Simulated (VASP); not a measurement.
The system is MgO (Periclase).

```
CELL_PARAMETERS angstrom
0.00000 2.10217 2.10217
2.10217 0.00000 2.10217
2.10217 2.10217 0.00000
ATOMIC_POSITIONS crystal
Mg 0.00000 0.00000 0.00000
O 0.50000 0.50000 0.50000
```

Base run:

* Program: VASP 6.6.1
* Functional: PBE
* Potentials or basis: VASP PAW PBE potentials, release 64 (Mg, O)
* Cutoff: 600 eV
* k mesh: 10 × 10 × 10
* Occupations: gaussian, width 0.01 eV
* Spin: no spin polarisation

Its results: band gap on the k mesh 4.78 eV, direct; pressure 4.6 GPa.

Question: The run is repeated on the same cell with these changes: functional from PBE to r2SCAN; cutoff from 600 eV to 660 eV; k mesh from 10 × 10 × 10 to 4 × 4 × 4. What comes out?

Answer: Band gap on the k mesh 5.66 eV, direct; pressure -1.4 GPa.

Several settings changed at once, so the effect can't be laid on one alone.

Caveats: some runs use coarse meshes; the PAW data sets were made with another functional, which shifts forces and pressure a little (some runs).

Wall-clock times with 2 atoms in the input: PBE single point, 25 s; r2SCAN single point, 66 s. They ran on one MPI rank of Intel Xeon 8259CL. Launch command: `mpirun -np 1 vasp_std > vasp.out`. The times give a sense of scale, and aren't a controlled comparison. The hosts were shared with other jobs.
